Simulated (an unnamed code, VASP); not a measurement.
BaTiO3 in VASP and in the unnamed code

INCAR

```
SYSTEM = BaTiO3
ALGO = Normal
EDIFF = 1E-8
ENCUT = 520
GGA = PE
ISIF = 2
ISMEAR = -1
LASPH = .TRUE.
LCHARG = .FALSE.
LEFG = .TRUE.
LREAL = .FALSE.
LWAVE = .FALSE.
NBANDS = 28
NELM = 100
PREC = Accurate
SIGMA = 0.03
```

KPOINTS

```
k-points
0
G
  7 7 7
  0 0 0
```

The input POSCAR:

```
BaTiO3
1.0
    3.9998000000     -0.0399980000     -0.0399980000
   -0.0399980000      3.9998000000     -0.0399980000
   -0.0401800000     -0.0401800000      4.0180000000
Ba Ti O
1 1 3
Direct
    0.0000000000      0.0000000000      0.0000000000
    0.5000000000      0.5000000000      0.5000000000
    0.5000000000      0.5000000000      0.0000000000
    0.5000000000      0.0000000000      0.5000000000
    0.0000000000      0.5000000000      0.5000000000
```

Input for the unnamed code:

```yaml
crystal:
  lattice:
    - [3.9998, -0.039998, -0.039998]
    - [-0.039998, 3.9998, -0.039998]
    - [-0.04018, -0.04018, 4.018]
  atoms:
    - { symbol: Ba, position: [0.0, 0.0, 0.0] }
    - { symbol: Ti, position: [0.5, 0.5, 0.5] }
    - { symbol: O, position: [0.5, 0.5, 0.0] }
    - { symbol: O, position: [0.5, 0.0, 0.5] }
    - { symbol: O, position: [0.0, 0.5, 0.5] }
kpoints:
  mp_grid: { grid: [7, 7, 7] }
scf:
  occupations: { method: fermi_dirac, width: 0.03 }
hamiltonian:
  xc: pbe
  pseudopotentials: { kind: all_electron, datasets: crystal }
output:
  forces: true
  stress: true
  eigenvalues: true
  efg: { contact_densities: true }
```

Change from the starting cell: equal xy, yz and zx shear strains of -2 %, crystal datasets.

Alike in both runs: task electric field gradients; functional PBE; k mesh 7 × 7 × 7; occupations fermi-dirac, width 0.03 eV; no spin polarisation.

|  | VASP | unnamed code |
| --- | --- | --- |
| version | VASP 6.6.1 | unnamed code |
| potentials or method | VASP PAW PBE potentials, release 64 (Ba_sv, Ti_sv, O), cutoff 520 eV | all-electron PAW with datasets made for the crystal, scalar-relativistic |

The unnamed code gave:

| Item | Value |
| --- | --- |
| gap on the k mesh at the Fermi level (eV) | 1.72 |
| pressure (GPa) | 1.8 |
| traceless stress, the component that is largest in VASP (GPa) | 2.45 |
| size of Vzz on the site where it differs most (V/Å²) | 22.4 |

Problem. Estimate VASP's values.

Solution. gap on the k mesh at the Fermi level (eV): 1.70; pressure (GPa): 3.6; traceless stress, the component that is largest in VASP (GPa): 2.53; size of Vzz on the site where it differs most (V/Å²): 24.3.

The unnamed code ran all-electron here, and VASP with PAW potentials.

Spin-orbit coupling is off throughout.

Time and hardware:

|  | VASP | unnamed code |
| --- | --- | --- |
| wall time | not given | 19 s |
| run on | 1 core | 2 threads |
| processor | virtual AMD Turin | Intel Xeon 6975P-C (Granite Rapids) |
| launch command | `mpirun -np 1 vasp_std > vasp.out` | `dft run input.yaml --threads 2 --pin off --max-ram 6144MiB --backend cpu --events-out ev --progress --plain --runs-dir out` |

Each run was timed once on a shared host, so it is rough. A run may also have computed things that aren't shown. The unnamed code was a development build. These times show the scale of the cost.
